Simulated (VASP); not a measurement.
Set up this calculation in VASP 6.6.1, as the native input.

| Quantity | Value |
| --- | --- |
| Task | relaxation of cell and atoms |
| Functional | PBEsol |
| Potentials or basis | VASP PAW PBE potentials, release 64 (Se) |
| Cutoff | 500 eV |
| k mesh | 6 × 6 × 6 |
| Occupations | gaussian, width 0.01 eV |
| Spin | no spin polarisation |
| Target pressure | 10 GPa |
| Dipole correction | no |
| Further INCAR settings | ALGO = Normal; EDIFF = 1e-07; IBRION = 2; EDIFFG = -0.002; NSW = 100; ISIF = 3 |

The structure of Se lies in POSCAR:

```
Se
1.0
    4.0376719903      0.0000000000      0.0000000000
   -2.0188359952      3.4967265158      0.0000000000
    0.0000000000      0.0000000000      5.1227042719
Se
3
Direct
    0.2487243637      0.0000000000      0.3333333333
    0.0000000000      0.2487243637      0.6666666667
    0.7512756363      0.7512756363      0.0000000000
```

The input as run:

INCAR

```
SYSTEM = Se
ALGO     = Normal         ! electronic algorithm
EDIFF    = 1E-7           ! SCF threshold, eV
EDIFFG   = -0.002         ! ionic threshold
ENCUT    = 500            ! plane-wave cutoff, eV
GGA      = PS             ! functional
GGA_COMPAT= .False.      
IBRION   = 2              ! ionic algorithm
ISIF     = 3              ! what is computed and relaxed
ISMEAR   = 0              ! smearing method
LASPH    = .True.         ! aspherical terms in the spheres
LCHARG   = .False.        ! write CHGCAR
LREAL    = .False.        ! projectors in reciprocal space
LWAVE    = .False.        ! write WAVECAR
NELM     = 120            ! most SCF steps
NELMIN   = 4            
NSW      = 100            ! ionic steps
PREC     = Accurate       ! precision mode
PSTRESS  = 100.0        
SIGMA    = 0.01           ! smearing width, eV
```

KPOINTS

```
k-points
0
Gamma
  6 6 6
  0 0 0
```

Potentials or basis: VASP PAW PBE potentials, release 64 (Se).

Launch:

```bash
$ cat potpaw_PBE.64/Se/POTCAR > POTCAR
$ mpirun -np 1 vasp_std > vasp.out
```

It gave:

```
Relaxed volume                                             : 19.88 Å³/atom
Relaxed cell                                               : a = 3.654 Å, b = 3.654 Å, c = 5.158 Å, α = 90.00°, β = 90.00°, γ = 120.00°
Space group after relaxing (to 0.1 Å)                      : P3_121 (No. 152)
Energy change on relaxing (the run minimises the enthalpy) : +99.7 meV/atom
Ionic steps                                                : 15
Pressure after relaxing                                    : 10.0 GPa
Band gap on the k mesh                                     : zero (filled and empty bands touch)
```

Caveat: the cell is relaxed towards a set pressure, so the run minimises the enthalpy, not the energy; the volume moved by over 15 % at a fixed basis, so the end points are rough; the PAW data sets were made with another functional, which shifts forces and pressure a little.

Run time: 8.6 min on 1 thread of Intel Xeon 8481C (shared host), peak memory 0.2 GiB.
